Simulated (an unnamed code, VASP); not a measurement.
Mo in VASP and in the unnamed code

```
Mo
1.0
    -1.55656    1.55656    1.55656
     1.55656   -1.55656    1.55656
     1.55656    1.55656   -1.55656
Mo
1
Direct
  0.00000 0.00000 0.00000
```

Alike in both runs: functional LDA; k mesh 14 × 14 × 14; occupations fermi-dirac, width 0.1 eV; no spin polarisation.

The unnamed code relaxed the structure, and its values are those at the end. VASP's run is a single point on that final structure, the one shown.

```csv
,VASP,unnamed code
version,VASP 6.6.1,unnamed code
potentials or method,"VASP PAW LDA potentials, release 64 (Mo_sv), cutoff 520 eV","plane waves (420 eV) with PAW, scalar-relativistic"
valence electrons in the cell,14,14
```

The unnamed code gave:

| Item | Value |
| --- | --- |
| pressure (GPa) | 0.0 |

What did VASP give for the same quantities?

Pressure (GPa): 1.2.

LDA's correlation is that of Perdew and Zunger in VASP and of Perdew and Wang (1992) in the unnamed code.
